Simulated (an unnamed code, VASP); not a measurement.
## Two plane-wave programs on Y

```
Y
1.0
     2.46359    2.46359    0.00000
    -2.46359    2.46359    0.00000
     0.00000    0.00000    4.92718
Y
2
Direct
  0.00000 0.00000 0.00000
  0.50000 0.50000 0.50000
```

Change from the starting cell: equal strain along all axes, cell held, atoms relaxed: -1.0 %.

Alike in both runs: task single point; functional PBEsol; k mesh 14 × 14 × 10; occupations gaussian, width 0.1 eV; no spin polarisation.

|  | VASP | unnamed code |
| --- | --- | --- |
| version | VASP 6.6.1 | unnamed code |
| potentials or method | VASP PAW PBE potentials, release 64 (Y_sv) | scalar-relativistic, plane waves, PAW |
| plane-wave cutoff (eV) | 520 | 420 |
| valence electrons in the cell | 22 | 22 |

```tsv
	VASP	unnamed code	unnamed code less VASP
gap on the k mesh at the Fermi level (eV)	none	none	-
pressure (GPa)	1.2	1.3	+0.15
```

VASP's potentials were made for PBE, not for PBEsol. A gap of «none» marks a metal or a gap that the smearing closes.

Cost of the runs:

- unnamed code: 7.8 s of wall time on 1 thread of an Arm Neoverse V1, started by `dft run input.yaml --threads 1 --pin off --max-ram 2560MiB --backend cpu --events-out ev --progress --plain --runs-dir out`.

Each time is that of a single run on a host shared with other jobs, which can slow it. A run may also have computed things that aren't shown. The unnamed code was a development build.
